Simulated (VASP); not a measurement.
Crystal: HfO2.

```xyz
12
Lattice="5.1180 0.0000 0.0000 0.0000 5.1857 0.0000 -0.8587 0.0000 5.2139" Properties=species:S:1:pos:R:3 pbc="T T T"
Hf    0.8021    2.3870    3.6914
Hf    3.0279    4.9798    4.1294
Hf    3.4573    2.7987    1.5224
Hf    1.2314    0.2059    1.0845
O    -0.3473    0.8733    4.4146
O     4.1773    3.4661    3.4062
O     4.6066    4.3124    0.7993
O     0.0821    1.7196    1.8076
O     1.4549    3.8473    5.1101
O     2.3751    1.2544    2.7107
O     2.8045    1.3384    0.1038
O     1.8842    3.9313    2.5032
```

| Quantity | Value |
| --- | --- |
| Program | VASP 6.6.1 |
| Task | relaxation of cell and atoms |
| Functional | LDA |
| Potentials or basis | VASP PAW LDA potentials, release 64 (Hf_pv, O) |
| Cutoff | 600 eV |
| k mesh | 4 × 4 × 4 |
| Occupations | fermi-dirac, width 0.05 eV |
| Spin | no spin polarisation |

At the start: pressure -10.5 GPa; volume 11.53 Å³/atom.

Problem. How do energy, volume and symmetry change on relaxing?

Solution. Over 26 steps the energy falls by 19.7 meV/atom and the volume is 11.00 Å³/atom (-4.6 %); space group P2_1/c (No. 14, to 0.1 Å) before and after.

Step by step:
```tsv
step	energy change (eV)	largest force (eV/Å)	pressure (GPa)	volume (Å³)
1	0.0000	0.4148	-10.46	138.38
2	0.3445	0.6995	21.77	123.85
3	-0.2075	0.3655	0.12	132.62
4	-0.2076	0.3648	0.33	132.51
5	-0.2210	0.3492	0.01	132.33
6	-0.2231	0.1947	0.08	132.38
7	-0.2294	0.0735	-0.04	132.43
8	-0.2297	0.0828	-0.07	132.44
9	-0.2316	0.0284	0.02	132.37
10	-0.2318	0.0342	0.05	132.34
11	-0.2322	0.0277	-0.06	132.40
12	-0.2323	0.0335	-0.14	132.44
13	-0.2325	0.0323	0.02	132.36
14	-0.2325	0.0330	0.17	132.29
15	-0.2328	0.0277	0.10	132.31
16	-0.2330	0.0314	-0.06	132.35
17	-0.2333	0.0247	-0.05	132.33
18	-0.2339	0.0258	-0.02	132.26
19	-0.2343	0.0390	0.04	132.13
20	-0.2346	0.0344	0.02	132.12
21	-0.2351	0.0374	-0.04	132.07
22	-0.2351	0.0884	-0.18	131.99
23	-0.2353	0.0607	-0.11	132.03
24	-0.2357	0.0241	0.05	131.95
25	-0.2357	0.0240	0.13	131.90
26	-0.2359	0.0152	0.00	131.95
```

Final structure:
```cif
data_structure
_symmetry_space_group_name_H-M 'P 1'
_symmetry_Int_Tables_number 1
_cell_length_a 5.0301
_cell_length_b 5.1253
_cell_length_c 5.1898
_cell_angle_alpha 90.000
_cell_angle_beta 99.537
_cell_angle_gamma 90.000
_cell_volume 131.95
loop_
_atom_site_label
_atom_site_type_symbol
_atom_site_fract_x
_atom_site_fract_y
_atom_site_fract_z
_atom_site_occupancy
Hf1 Hf 0.27786 0.45762 0.70799 1
Hf2 Hf 0.72214 0.95762 0.79201 1
Hf3 Hf 0.72214 0.54238 0.29201 1
Hf4 Hf 0.27786 0.04238 0.20799 1
O1 O 0.07343 0.15816 0.83679 1
O2 O 0.92657 0.65816 0.66321 1
O3 O 0.92657 0.84184 0.16321 1
O4 O 0.07343 0.34184 0.33679 1
O5 O 0.44630 0.74136 0.98236 1
O6 O 0.55370 0.24136 0.51764 1
O7 O 0.55370 0.25864 0.01764 1
O8 O 0.44630 0.75864 0.48236 1
```

The LDA cell relaxation behind this (12 atoms in its input) took 57 min (wall time) on one MPI rank of Intel Xeon 8259CL. Launch command: `mpirun -np 1 vasp_std > vasp.out`. The host was shared, so the time is rough.
